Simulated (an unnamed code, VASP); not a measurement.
**BaTiO3: VASP beside the unnamed code**

POSCAR

```
BaTiO3
1.0
    0.0000000000      2.8579801945     -2.8741509136
   -3.9633322398      0.0000000000      0.0000000000
    0.0000000000      9.4313346420      7.7602074666
Ba Ti O
3 3 9
Direct
    0.7158385907      0.0000000000      0.9196549725
    0.9158385907      0.0000000000      0.2529883058
    0.8158385907      0.0000000000      0.5863216392
    0.4487272215      0.5000000000      0.0915069026
    0.3487272215      0.5000000000      0.4248402359
    0.2487272215      0.5000000000      0.7581735692
    0.4857134453      1.0000000000      0.0802989560
    0.3857134453      1.0000000000      0.4136322893
    0.2857134453      1.0000000000      0.7469656226
   -0.0044703767      0.5000000000      0.0815433816
   -0.1044703767      0.5000000000      0.4148767149
   -0.2044703767      0.5000000000      0.7482100483
    0.4329991190      0.5000000000      0.2435691207
    0.3329991190      0.5000000000      0.5769024541
    0.2329991190      0.5000000000      0.9102357874
```

Contents of INCAR.step1:

```
  PREC = Accurate
  ENCUT = 520
  ISMEAR = 0
  SIGMA = 0.05
  LREAL = Auto
  LASPH = True
  NELM = 80
  NBANDS = 73
  GGA = PE
  ALGO = Normal
  EDIFF = 1E-4
  LWAVE = True
  LCHARG = False
```

Contents of INCAR.step2:

```
  PREC = Accurate
  ENCUT = 520
  EDIFF = 1E-6
  ISMEAR = 0
  SIGMA = 0.05
  LREAL = Auto
  LASPH = True
  NELM = 80
  ALGO = Normal
  ISIF = 2
  LWAVE = False
  LCHARG = True
  METAGGA = R2SCAN
  LMIXTAU = True
  LELF = True
  LVHAR = True
  NBANDS = 73
  ISTART = 1
```

The input KPOINTS:

```
regular mesh
0
Gamma
  6 6 2
```

Input for the unnamed code:

```yaml
crystal:
  lattice:
    - [0.0, 2.8579801945, -2.8741509136]
    - [-3.9633322398, 0.0, 0.0]
    - [0.0, 9.431334642, 7.7602074666]
  atoms:
    - { symbol: Ba, position: [0.7158385907, 0.0, 0.9196549725] }
    - { symbol: Ba, position: [0.9158385907, 0.0, 0.2529883058] }
    - { symbol: Ba, position: [0.8158385907, 0.0, 0.5863216392] }
    - { symbol: Ti, position: [0.4487272215, 0.5, 0.0915069026] }
    - { symbol: Ti, position: [0.3487272215, 0.5, 0.4248402359] }
    - { symbol: Ti, position: [0.2487272215, 0.5, 0.7581735692] }
    - { symbol: O, position: [0.4857134453, 1.0, 0.080298956] }
    - { symbol: O, position: [0.3857134453, 1.0, 0.4136322893] }
    - { symbol: O, position: [0.2857134453, 1.0, 0.7469656226] }
    - { symbol: O, position: [-0.0044703767, 0.5, 0.0815433816] }
    - { symbol: O, position: [-0.1044703767, 0.5, 0.4148767149] }
    - { symbol: O, position: [-0.2044703767, 0.5, 0.7482100483] }
    - { symbol: O, position: [0.432999119, 0.5, 0.2435691207] }
    - { symbol: O, position: [0.332999119, 0.5, 0.5769024541] }
    - { symbol: O, position: [0.232999119, 0.5, 0.9102357874] }
basis:
  ecutwfc: 500
kpoints:
  mp_grid: { grid: [6, 6, 2] }
hamiltonian:
  xc: r2scan
scf:
  occupations: { method: gaussian, width: 0.05 }
output:
  forces: true
  stress: true
  eigenvalues: true
```

Alike in both runs: task single point; functional r2SCAN; k mesh 6 × 6 × 2; occupations gaussian, width 0.05 eV; no spin polarisation.

|  | VASP | unnamed code |
| --- | --- | --- |
| version | VASP 6.6.1 | unnamed code |
| potentials or method | VASP PAW PBE potentials, release 64 (Ba_sv, Ti_sv, O) | scalar-relativistic, plane waves, PAW |
| plane-wave cutoff (eV) | 520 | 500 |
| valence electrons in the cell | 120 | 120 |

The unnamed code gave:

```
gap on the k mesh at the Fermi level (eV)                     : 1.90
least direct gap on the mesh (eV)                             : 2.10
pressure (GPa)                                                : 4.5
traceless stress, the component that is largest in VASP (GPa) : 10.32
rms of the force components (eV/Å)                            : 1.536
```

Problem. Estimate VASP's values.

Solution. gap on the k mesh at the Fermi level (eV): 1.94; least direct gap on the mesh (eV): 2.13; pressure (GPa): 7.0; traceless stress, the component that is largest in VASP (GPa): 11.44; rms of the force components (eV/Å): 1.744.

VASP's potentials were made for PBE, not for r2SCAN. Atom by atom the forces differ by 0.259 eV/Å (rms over components). With one functional, cell and mesh, what is left measures potentials, basis and numerics.

Spin-orbit coupling is off throughout.

Run times:

|  | VASP | unnamed code |
| --- | --- | --- |
| wall time | not given | 43 s |
| run on | 1 core | 2 threads |
| processor | AMD EPYC 9R45 (Zen 5) | Intel Xeon at 2.7 GHz |
| launch command | `mpirun -np 1 vasp_std > vasp.out` | `dft run input.yaml --threads 2 --pin off --max-ram 5120MiB --backend cpu --events-out ev --progress --plain --runs-dir out` |

Each time is that of a single run on a host shared with other jobs, which can slow it. A time includes anything else that the run computed. The unnamed code was a development build. These times show the scale of the cost.
